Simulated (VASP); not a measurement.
# CuO (P4/nmm) in VASP: single point with PBEsol+U

Aim: the single point of CuO with PBEsol+U.

Everything below comes from runs of VASP 6.6.1. Logs are shortened: lines on timing, memory, paths and dates and some standing lists are left out, and cuts for length are marked.

### 1 The cell of the first run

Symmetry: P4/nmm, No. 129, tetragonal system. Conventional cell: a = 3.175 Å, b = 3.175 Å, c = 4.650 Å, α = 90.00°, β = 90.00°, γ = 90.00°. Within 2.7 Å of Cu (site symmetry -4m2) lie 4 O at 2.02 Å and 4 Cu at 2.25 Å. O (site symmetry 4mm) has 4 Cu at 2.02 Å within 2.7 Å.

### 2 Single point, PBEsol+U, collinear spin, zero start

Contents of INCAR:

```
ALGO     = Normal         # electronic algorithm
EDIFF    = 1E-6           # SCF threshold, eV
ENCUT    = 520            # plane-wave cutoff, eV
GGA      = PS             # functional
ISIF     = 2              # what is computed and relaxed
ISMEAR   = 0              # smearing method
ISPIN    = 2              # spin polarisation
LASPH    = True           # aspherical terms in the spheres
LCHARG   = False          # write CHGCAR
LDAU     = True           # DFT+U
LDAUJ    = 0 0          
LDAUL    = 2 -1           # shell
LDAUPRINT= 1            
LDAUTYPE = 2            
LDAUU    = 4 0            # U, eV
LMAXMIX  = 4              # l up to which the mixer works
LORBIT   = 11             # projections on sites
LREAL    = False          # projectors in reciprocal space
LWAVE    = False          # write WAVECAR
MAGMOM   = 0 0 0 0 0 0 0 0 # initial moments
NBANDS   = 48             # bands
NELM     = 150            # most SCF steps
NUPDOWN  = 0.0            # fixed moment
PREC     = Accurate       # precision mode
SIGMA    = 0.05           # smearing width, eV
```

Contents of KPOINTS:

```
k-points
0
Gamma
  6 6 6
```

Contents of POSCAR:

```
CuO
1.0
    3.1754955000      0.0000000000      4.6495318700
    0.0000000000      3.1754955000      4.6495318700
    0.0000000000      0.0000000000      9.2990637400
Cu O
4 4
Direct
    0.0000000000      0.0000000000      0.0000000000
    0.5000000000      0.5000000000      0.5000000000
    0.0000000000      0.0000000000      0.5000000000
    0.5000000000      0.5000000000      0.0000000000
    0.5000000000      0.0000000000      0.8835000000
    0.0000000000      0.5000000000      0.1165000000
    0.5000000000      0.0000000000      0.3835000000
    0.0000000000      0.5000000000      0.6165000000
```

Potentials or basis: VASP PAW PBE potentials, release 64 (Cu, O).

The run is started by

```
$ cat potpaw_PBE.64/Cu/POTCAR potpaw_PBE.64/O/POTCAR > POTCAR
$ mpirun -np 1 vasp_std > vasp.out
```

OUTCAR:

```text
EDIFF = 1E-6
   ENCUT = 520
   GGA = PS
   ISIF = 2
   ISMEAR = 0
   ISPIN = 2
   LASPH = True
   LORBIT = 11
   LREAL = False
   NELM = 150
   NUPDOWN = 0.0
   PREC = Accurate

 ion  position               nearest neighbor table
   1  0.000  0.000  0.000-   5 2.02   8 2.02   6 2.02   7 2.02   2 2.25   4 2.25   4 2.25   2 2.25

   2  0.500  0.500  0.500-   6 2.02   7 2.02   5 2.02   8 2.02   1 2.25   3 2.25   3 2.25   1 2.25

   3  0.000  0.000  0.500-   6 2.02   7 2.02   8 2.02   5 2.02   4 2.25   2 2.25   2 2.25   4 2.25

   4  0.500  0.500  0.000-   5 2.02   8 2.02   7 2.02   6 2.02   3 2.25   1 2.25   1 2.25   3 2.25

   5  0.500  0.000  0.883-   2 2.02   3 2.02   4 2.02   1 2.02
   6  0.000  0.500  0.117-   1 2.02   4 2.02   3 2.02   2 2.02
   7  0.500  0.000  0.383-   1 2.02   4 2.02   2 2.02   3 2.02
   8  0.000  0.500  0.617-   2 2.02   3 2.02   1 2.02   4 2.02

  LATTYP: Found a body centered tetragonal cell.
 ALAT       =     4.4908288034
 C/A-ratio  =     2.0706787427

  Lattice vectors:

 A1 = (   0.0000000000,  -3.1754955000,  -4.6495318700)
 A2 = (   0.0000000000,   3.1754955000,  -4.6495318700)
 A3 = (   3.1754955000,   0.0000000000,   4.6495318700)

Analysis of symmetry for initial positions (statically):
=====================================================================
 Subroutine PRICEL returns following result:

  LATTYP: Found a simple tetragonal cell.
 ALAT       =     3.1754955000
 C/A-ratio  =     1.4641909806
[... 12 lines left out ...]
 Subroutine GETGRP returns: Found 16 space group operations
 (whereof  8 operations were pure point group operations)
 out of a pool of 16 trial point group operations.

The static configuration has the point symmetry D_2d.
 The point group associated with its full space group is D_4h.

Analysis of symmetry for dynamics (positions and initial velocities):
=====================================================================
 Subroutine PRICEL returns following result:

  LATTYP: Found a simple tetragonal cell.
 ALAT       =     3.1754955000
 C/A-ratio  =     1.4641909806
[... 12 lines left out ...]
 Subroutine GETGRP returns: Found 16 space group operations
 (whereof  8 operations were pure point group operations)
 out of a pool of 16 trial point group operations.
[... 306 lines left out ...]
  o =  0.9576  v =  0.0000  0.0000  0.0000  0.0000  0.0000  0.0000  0.0000 -0.0000  0.0000 -1.0000      0.0000  0.0000  0.0000  0.0000  0.0000  0.0000  0.0000  0.0000  0.0000  0.0000
  o =  0.9576  v =  0.0000  0.0000  0.0000  0.0000 -1.0000  0.0000  0.0000  0.0000  0.0000  0.0000      0.0000  0.0000  0.0000  0.0000  0.0000  0.0000  0.0000  0.0000  0.0000  0.0000

 number of electron      68.0000022 magnetization      -0.0000000

 Free energy of the ion-electron system (eV)
  ---------------------------------------------------
  ext. energy  EPLUGINS =         0.00000000
  ---------------------------------------------------
  free energy    TOTEN  =       -30.55159338 eV

  energy without entropy =      -30.53399617  energy(sigma->0) =      -30.54279477

 E-fermi :   2.4600     XC(G=0): -10.9475

 val. band max:        2.4450484914   @ k =  -0.3333   0.1667   0.3333
 cond. band min:       2.4630231033   @ k =  -0.3333   0.1667   0.5000
 fundamental gap:      0.0179746119
 Fermi energy:         2.4599546472

 spin component 1

 k-point     1 :       0.0000    0.0000    0.0000
  band No.  band energies     occupation
      1     -15.6186      1.00000
      2     -14.8735      1.00000
      3     -14.8166      1.00000
      4     -14.8166      1.00000
      5      -3.8654      1.00000
      6      -3.2687      1.00000
[... 2345 lines left out ...]
     45      14.7290      0.00000
     46      15.8887      0.00000

 [... further k-points ...]

 [bands above 46 left out]

------------------------ aborting loop because EDIFF is reached ----------------------------------------

  FORCE on cell =-STRESS in cart. coord.  units (eV):
  Direction    XX          YY          ZZ          XY          YZ          ZX
  --------------------------------------------------------------------------------------
  -------------------------------------------------------------------------------------
  Total        9.5766066      9.5766066     -9.1755823      0.0000000     -0.0000000     -0.0000000
  in kB      163.6288962    163.6288962   -156.7768699      0.0000000     -0.0000000     -0.0000000
  external PRESSURE =      56.8269742 kB  Pullay stress =       0.0000000 kB

 VOLUME and BASIS-vectors are now :
 -----------------------------------------------------------------------------
  energy-cutoff  :      520.00
  volume of cell :       93.77
      direct lattice vectors                 reciprocal lattice vectors
     3.175495500  0.000000000  4.649531870     0.314911484  0.000000000  0.000000000
     0.000000000  3.175495500  4.649531870     0.000000000  0.314911484  0.000000000
     0.000000000  0.000000000  9.299063740    -0.157455742 -0.157455742  0.107537708

 POSITION                                       TOTAL-FORCE (eV/Angst)
 -----------------------------------------------------------------------------------
      0.00000      0.00000      0.00000         0.000000      0.000000     -0.000000
      1.58775      1.58775      9.29906        -0.000000      0.000000     -0.000000
      0.00000      0.00000      4.64953         0.000000      0.000000     -0.000000
      1.58775      1.58775      4.64953        -0.000000      0.000000     -0.000000
      1.58775      0.00000     10.54049         0.000000      0.000000     -1.531976
      0.00000      1.58775      3.40811        -0.000000     -0.000000      1.531976
      1.58775      0.00000      5.89096         0.000000      0.000000     -1.531976
      0.00000      1.58775      8.05764        -0.000000     -0.000000      1.531976
 -----------------------------------------------------------------------------------
    total drift:                               -0.000000      0.000000     -0.000000

  FREE ENERGIE OF THE ION-ELECTRON SYSTEM (eV)
  ---------------------------------------------------
  free  energy   TOTEN  =       -30.5515933765 eV

  energy  without entropy=      -30.5339961715  energy(sigma->0) =      -30.54279477

 total charge

# of ion       s       p       d       tot
------------------------------------------
    1        0.407   0.481   9.327  10.216
    2        0.407   0.481   9.327  10.216
    3        0.407   0.481   9.327  10.216
    4        0.407   0.481   9.327  10.216
    5        1.587   3.224   0.000   4.811
    6        1.587   3.224   0.000   4.811
    7        1.587   3.224   0.000   4.811
    8        1.587   3.224   0.000   4.811
--------------------------------------------------
tot          7.976  14.819  37.309  60.105

 magnetization (x)

# of ion       s       p       d       tot
------------------------------------------
    1       -0.000  -0.000  -0.000  -0.000
    2       -0.000  -0.000  -0.000  -0.000
    3       -0.000  -0.000  -0.000  -0.000
    4       -0.000  -0.000  -0.000  -0.000
    5        0.000   0.000   0.000   0.000
    6        0.000   0.000   0.000   0.000
    7        0.000   0.000   0.000   0.000
    8        0.000   0.000   0.000   0.000
--------------------------------------------------
tot         -0.000   0.000  -0.000  -0.000
```

It took 11 min on 1 thread of Intel Xeon Platinum 8488C (Sapphire Rapids), shared host; peak memory 0.53 GiB.

What came out:

```
Free energy                                           : -30.5516 eV
Pressure                                              : 5.7 GPa
Largest force                                         : 1.532 eV/Å
Net moment                                            : 0.00 μB per cell
Valence electrons inside the program's atomic spheres : Cu 10.22; O 4.81
```

Forces in eV/Å, atoms in the order of the input:
```
Cu   0.000  0.000  0.000
Cu   0.000  0.000  0.000
Cu   0.000  0.000  0.000
Cu   0.000  0.000  0.000
O    0.000  0.000 -1.532
O    0.000  0.000  1.532
O    0.000  0.000 -1.532
O    0.000  0.000  1.532
```

Eigenvalues of the final occupation matrices:
```
    site  spin  trace               eigenvalues
site 1 d     1   4.68  0.90 0.90 0.96 0.96 0.96
site 1 d     2   4.68  0.90 0.90 0.96 0.96 0.96
site 2 d     1   4.68  0.90 0.90 0.96 0.96 0.96
site 2 d     2   4.68  0.90 0.90 0.96 0.96 0.96
site 3 d     1   4.68  0.90 0.90 0.96 0.96 0.96
site 3 d     2   4.68  0.90 0.90 0.96 0.96 0.96
site 4 d     1   4.68  0.90 0.90 0.96 0.96 0.96
site 4 d     2   4.68  0.90 0.90 0.96 0.96 0.96
```

Caveat: the stress differs along the axes, from -16 to 16 GPa; the PAW data sets were made with another functional, which shifts forces and pressure a little; the total moment is fixed, so each spin has its own Fermi level.
